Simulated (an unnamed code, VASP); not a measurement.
One calculation of ScInTeSe, two programs

```xyz
4
Lattice="4.9988 0.0000 0.0000 -2.4994 4.3291 0.0000 0.0000 0.0000 5.5138" Properties=species:S:1:pos:R:3 pbc="T T T"
Sc    2.4994    1.4430    3.2115
In    0.0000    0.0000   -0.4121
Te    0.0000    2.8861    2.9482
Se    2.4994    1.4430    0.4444
```

Change from the starting cell: species swapped into the SrAlSiH type (P3m1, No. 156).

Alike in both runs: functional PBE; k mesh 3 × 3 × 3; occupations gaussian, width 0.15 eV; no spin polarisation.

The unnamed code relaxed the structure, and its values are those at the end. VASP's run is a single point on that final structure, the one shown.

|  | VASP | unnamed code |
| --- | --- | --- |
| version | VASP 6.6.1 | unnamed code |
| potentials or method | VASP PAW PBE potentials, release 64 (Sc_sv, In_d, Te, Se), cutoff 500 eV | scalar-relativistic, plane waves, PAW |
| valence electrons in the cell | 36 | 56 |

The unnamed code gave:

| Quantity | Value |
| --- | --- |
| gap on the k mesh at the Fermi level (eV) | 0.44 |
| least direct gap on the mesh (eV) | 0.56 |
| pressure (GPa) | 0.1 |
| rms of the force components (eV/Å) | 0.017 |

Which values does VASP return?

gap on the k mesh at the Fermi level (eV): 0.43; least direct gap on the mesh (eV): 0.55; pressure (GPa): 0.2; rms of the force components (eV/Å): 0.017.

With one functional, cell and mesh, what is left measures potentials, basis and numerics. VASP's potentials hold 36 valence electrons a cell and the unnamed code's 56, so a difference there can come from the potentials and not from the codes.

The k mesh is coarse, so the values compare programs but aren't converged. Spin-orbit coupling is off throughout.

Run times:

|  | unnamed code | VASP |
| --- | --- | --- |
| wall time | 43 s | not given |
| run on | 1 thread | 1 core |
| processor | Intel Xeon at 2.7 GHz | Intel Xeon 8259CL |
| launch command | `dft run input.yaml --threads 1 --pin off --max-ram 2560MiB --backend cpu --events-out ev --progress --plain --runs-dir out` | `mpirun -np 1 vasp_std > vasp.out` |

Each run was timed once on a host shared with other jobs, which can slow it. The unnamed code's time covers its whole relaxation, of 11 steps. The unnamed code was a development build.
